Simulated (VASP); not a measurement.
# Fe (P6_3/mmc) in VASP: single point with PBE

Aim: the single point of Fe with PBE.

All numbers are computed with VASP 6.6.1; they aren't measurements. Logs are shortened: lines on timing, memory, paths and dates and some standing lists are left out, and cuts for length are marked.

## 1. The cell of the first run

Symmetry: P6_3/mmc, No. 194, hexagonal system. Conventional cell: a = 2.482 Å, b = 2.482 Å, c = 3.917 Å, α = 90.00°, β = 90.00°, γ = 120.00°. Fe (site symmetry -6m2) has 12 Fe at 2.43 to 2.48 Å within 3.2 Å.

## 2. Single point, PBE (volume scaled by 1.06)

The input, INCAR:

```
SYSTEM = Fe
PREC = Accurate
ENCUT = 520
EDIFF = 1E-7
ISMEAR = -1
SIGMA = 0.08
LREAL = .False.
LASPH = .True.
NELM = 60
ALGO = Normal
ISIF = 2
LWAVE = .False.
LCHARG = .False.
GGA = PE
NBANDS = 15
```

The input, KPOINTS:

```
Automatic mesh
0
Gamma
  17 17 10
  0 0 0
```

The input, POSCAR:

```
Fe
1.0
    2.4818982858      0.0000000000      0.0000000000
   -1.2409491429      2.1493869651      0.0000000000
    0.0000000000      0.0000000000      3.9172856485
Fe
2
Direct
    0.3333333333      0.6666666667      0.2500000000
    0.6666666667      0.3333333333      0.7500000000
```

Potentials or basis: VASP PAW PBE potentials, release 64 (Fe).

Started as:

```
cat potpaw_PBE.64/Fe/POTCAR > POTCAR
mpirun -np 1 vasp_std > vasp.out
```

OUTCAR:

```text
SYSTEM = Fe
   PREC = Accurate
   ENCUT = 520
   EDIFF = 1E-7
   ISMEAR = -1
   LREAL = .False.
   LASPH = .True.
   NELM = 60
   ISIF = 2
   GGA = PE

 ion  position               nearest neighbor table
   1  0.333  0.667  0.250-   2 2.43   2 2.43   2 2.43   2 2.43   2 2.43   2 2.43
   2  0.667  0.333  0.750-   1 2.43   1 2.43   1 2.43   1 2.43   1 2.43   1 2.43

  LATTYP: Found a hexagonal cell.
 ALAT       =     2.4818982858
 C/A-ratio  =     1.5783425416

  Lattice vectors:

 A1 = (   2.4818982858,   0.0000000000,   0.0000000000)
 A2 = (  -1.2409491429,   2.1493869651,   0.0000000000)
 A3 = (   0.0000000000,   0.0000000000,   3.9172856485)

Analysis of symmetry for initial positions (statically):
=====================================================================
 Subroutine PRICEL returns:
 Original cell was already a primitive cell.

 Routine SETGRP: Setting up the symmetry group for a
 hexagonal supercell.

 Subroutine GETGRP returns: Found 24 space group operations
 (whereof 12 operations were pure point group operations)
 out of a pool of 24 trial point group operations.

The static configuration has the point symmetry D_3d.
 The point group associated with its full space group is D_6h.

Analysis of symmetry for dynamics (positions and initial velocities):
=====================================================================
 Subroutine PRICEL returns:
 Original cell was already a primitive cell.

 Routine SETGRP: Setting up the symmetry group for a
 hexagonal supercell.

 Subroutine GETGRP returns: Found 24 space group operations
 (whereof 12 operations were pure point group operations)
 out of a pool of 24 trial point group operations.

The dynamic configuration has the point symmetry D_3d.
 The point group associated with its full space group is D_6h.

 Subroutine INISYM returns: Found 24 space group operations
 (whereof 12 operations are pure point group operations),
 and found     1 'primitive' translations

----------------------------------------------------------------------------------------

                                     Primitive cell

  volume of cell :      20.8970

  direct lattice vectors                    reciprocal lattice vectors
     2.481898286  0.000000000  0.000000000     0.402917398  0.232624468  0.000000000
    -1.240949143  2.149386965  0.000000000     0.000000000  0.465248937  0.000000000
     0.000000000  0.000000000  3.917285649     0.000000000  0.000000000  0.255278805
[... 92 lines left out ...]
   POTIM  = 0.5000    time-step for ionic-motion
   TEBEG  =    0.0;   TEEND  =   0.0 temperature during run
   PSTRESS=    0.0 pullay stress
   NELECT =      16.0000    total number of electrons
   NUPDOWN=      -1.0000    fix difference up-down
   EMIN   =  10.00;   EMAX   =-10.00  energy-range for DOS
   EFERMI =   0.00;   METHOD = LEGACY
   ISMEAR =    -1;   SIGMA  =   0.08  broadening in eV -4-tet -1-fermi 0-gaus
   EFERMI_NEDOS =   21; number of points for ismear=-14 and -15
   IALGO  =     38    algorithm
   IMIX   =      4    mixing-type and parameters
     AMIX     =   0.40;   BMIX     =  1.00
     AMIX_MAG =   1.60;   BMIX_MAG =  1.00
  volume/ion in A,a.u.               =      10.45        70.51
  Fermi-wavevector in a.u.,A,eV,Ry     =   1.497684  2.830213 30.518652  2.243058
  Thomas-Fermi vector in A             =   2.609540
   LORBIT       =      0    0 simple, 1 ext, 2 COOP (PROOUT), +10 PAW based schemes
   GGA     = PE    functional components
   LHFCALC =     F    Hartree Fock is set to
   AEXX    =    0.0000 exact exchange contribution
   IVDW    =     0    specifies the selected vdW correction
   LEPSILON=     F    determine dielectric tensor
   LRPA    =     F    only Hartree local field effects (RPA)
 non-spin polarized calculation
  energy-cutoff  :      520.00
  volume of cell :       20.90
 maximum number of plane-waves:       576
   NGX =  9   NGY =  9   NGZ = 15

 number of electron      15.9999995 magnetization

 Free energy of the ion-electron system (eV)
  ---------------------------------------------------
  ext. energy  EPLUGINS =         0.00000000
  ---------------------------------------------------
  free energy    TOTEN  =       -16.32233358 eV

  energy without entropy =      -16.26412007  energy(sigma->0) =      -16.29322683

 E-fermi :   6.6271     XC(G=0): -13.6457

 val. band max:        6.6271004805   @ k =   0.2941  -0.0000   0.0000
 cond. band min:       6.6340433291   @ k =   0.1765   0.1176   0.2000
 fundamental gap:      0.0069428486
 Fermi energy:         6.6271103626

 k-point     1 :       0.0000    0.0000    0.0000
  band No.  band energies     occupation
      1      -2.1440      2.00000
      2       1.8470      2.00000
      3       5.0377      2.00000
      4       5.0377      2.00000
      5       5.1709      2.00000
      6       5.4870      2.00000
      7       5.4870      2.00000
      8       5.8053      1.99993
      9       5.8053      1.99993
     10       7.1815      0.00195
     11       7.3109      0.00039
     12       7.3109      0.00039
     13      15.1720      0.00000
     14      28.3003      0.00000
[... 401 lines left out ...]
      2       3.1002      2.00000
      3       3.4211      2.00000
      4       3.6039      2.00000
      5       4.8075      2.00000
      6       5.1839      2.00000
      7       5.5510      2.00000
      8       6.1816      1.99240
      9       6.7330      0.42042
     10       7.2333      0.00102
     11       7.5148      0.00003
     12      13.7881      0.00000
     13      15.6515      0.00000
     14      19.7541      0.00000
     15      20.4532      0.00000

 [... further k-points ...]

------------------------ aborting loop because EDIFF is reached ----------------------------------------

  FORCE on cell =-STRESS in cart. coord.  units (eV):
  Direction    XX          YY          ZZ          XY          YZ          ZX
  --------------------------------------------------------------------------------------
  -------------------------------------------------------------------------------------
  Total       -0.9210140     -0.9210140     -0.8749707     -0.0000000      0.0000000      0.0000000
  in kB      -70.6143491    -70.6143491    -67.0842025     -0.0000000      0.0000000      0.0000000
  external PRESSURE =     -69.4376335 kB  Pullay stress =       0.0000000 kB

 VOLUME and BASIS-vectors are now :
 -----------------------------------------------------------------------------
  energy-cutoff  :      520.00
  volume of cell :       20.90
      direct lattice vectors                 reciprocal lattice vectors
     2.481898286  0.000000000  0.000000000     0.402917398  0.232624468  0.000000000
    -1.240949143  2.149386965  0.000000000     0.000000000  0.465248937  0.000000000
     0.000000000  0.000000000  3.917285649     0.000000000  0.000000000  0.255278805

 POSITION                                       TOTAL-FORCE (eV/Angst)
 -----------------------------------------------------------------------------------
     -0.00000      1.43292      0.97932        -0.000000      0.000000      0.000000
      1.24095      0.71646      2.93796         0.000000     -0.000000      0.000000
 -----------------------------------------------------------------------------------
    total drift:                               -0.000000      0.000000     -0.000000

  FREE ENERGIE OF THE ION-ELECTRON SYSTEM (eV)
  ---------------------------------------------------
  free  energy   TOTEN  =       -16.3223335825 eV

  energy  without entropy=      -16.2641200677  energy(sigma->0) =      -16.29322683
```

stdout:

```text
POSCAR found type information on POSCAR Fe
 POSCAR found :  1 types and       2 ions
 scaLAPACK will be used
 LDA part: xc-table for (Slater+PW92), standard interpolation
 POSCAR, INCAR and KPOINTS ok, starting setup
 FFT: planning ... GRIDC
 FFT: planning ... GRID_SOFT
 FFT: planning ... GRID
 WAVECAR not read
 entering main loop
```

Wall time 40 s (1 thread of Intel Xeon Platinum 8488C (Sapphire Rapids), shared host); peak memory 0.16 GiB.

What came out:

* Free energy: -16.3223 eV
* Pressure: -6.9 GPa
* Band gap on the k mesh: zero (band 8 reaches 7.42 eV, above the bottom of band 9 at 5.68 eV)

Stress tensor (GPa, compression positive):
```
-7.06  0.00  0.00
 0.00 -7.06  0.00
 0.00  0.00 -6.71
```

Caveat: the run has no spin polarisation. Spin polarisation is off, so any magnetic state and its effect on volume and gap are missing.
